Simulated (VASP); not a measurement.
**PbF2: single point with PBE**

Crystal: PbF2.

```
Pb F
1.0
     4.06672    0.00000    0.00000
    -2.03336    3.52189    0.00000
     0.00000    0.00000    3.10313
Pb F
1 2
Direct
  0.00000 0.00000 0.00000
  0.33333 0.66667 0.50000
  0.66667 0.33333 0.50000
```

| Item | Value |
| --- | --- |
| Program | VASP 6.6.1 |
| Task | single point |
| Functional | PBE |
| Potentials or basis | VASP PAW PBE potentials, release 64 (Pb_d, F) |
| Cutoff | 600 eV |
| k mesh | 5 × 5 × 6 |
| Occupations | methfessel-paxton, width 0.02 eV |
| Spin | no spin polarisation |

| Property | Result |
| --- | --- |
| Pressure | 1.0 GPa |
| Band gap on the k mesh | 0.80 eV (least direct gap 1.00 eV) |

Stress tensor (GPa, compression positive):
```
1.12 0.00 0.00
0.00 1.12 0.00
0.00 0.00 0.75
```

Levels at points of the mesh, in eV from the valence-band top:
```tsv
k point	band 11	band 12	band 13	band 14	band 15	band 16	band 17	band 18
(0.00, 0.00, 0.00)	-2.01	-1.32	-1.32	-0.80	6.54	6.54	10.73	11.10
(0.00, 0.00, 0.50)	-1.59	-0.62	-0.62	-0.20	0.80	7.31	7.31	13.80
```

Run time: 16 s on 1 thread of Intel Xeon 8481C (shared host), peak memory 0.18 GiB.

Caveat: spin-orbit coupling is left out, which moves the levels of the heavy elements. A k mesh can miss the band edges.
